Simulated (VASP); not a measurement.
Wanted: the native input for a VASP 6.6.1 run.

```yaml
Task: single point
Functional: PBE
Potentials_or_basis: VASP PAW PBE potentials, release 64 (Ag, Br)
Cutoff: 500 eV
k_mesh: 6 × 6 × 6
Occupations: gaussian, width 0.1 eV
Spin: collinear spin
Starting_moments: "[1.0, 0.0, 0.0] μB"
Dipole_correction: no
Further_INCAR_settings: ALGO = Normal; EDIFF = 1e-06; NBANDS = 24
```

The structure of AgBr2 lies in POSCAR:

```
AgBr2
1.0
    0.0000000000      2.9220016200      2.9220016200
    2.9220016200      0.0000000000      2.9220016200
    2.9220016200      2.9220016200      0.0000000000
Ag Br
1 2
Direct
    0.0000000000      0.0000000000      0.0000000000
    0.2500000000      0.2500000000      0.2500000000
    0.7500000000      0.7500000000      0.7500000000
```

This cell differs from its parent crystal: atoms taken out.

One way to write it, as run:

INCAR

```
PREC = Accurate
ENCUT = 500
EDIFF = 1E-6
ISMEAR = 0
SIGMA = 0.1
LREAL = F
LASPH = T
NELM = 200
ALGO = Normal
ISIF = 2
LWAVE = F
LCHARG = F
ISPIN = 2
MAGMOM = 1 0 0
LORBIT = 11
LMAXMIX = 4
GGA = PE
NBANDS = 24
GGA_COMPAT = F
```

KPOINTS

```
Automatic mesh
0
Gamma
  6 6 6
```

Potentials or basis: VASP PAW PBE potentials, release 64 (Ag, Br).

Run with:

```bash
$ cat potpaw_PBE.64/Ag/POTCAR potpaw_PBE.64/Br/POTCAR > POTCAR
$ mpirun -np 1 vasp_std > vasp.out
```

Results of the run:

| Item | Value |
| --- | --- |
| Pressure | 63.3 GPa |
| Net moment | 0.00 μB per cell |
| Valence electrons inside the program's atomic spheres | Ag 10.16; Br 5.02 |

Caveat: the cell differs from its parent crystal (atoms taken out); the cell stands under pressure.

Run time: 58 s on 1 thread of Intel Xeon 8481C (shared host), peak memory 0.2 GiB.
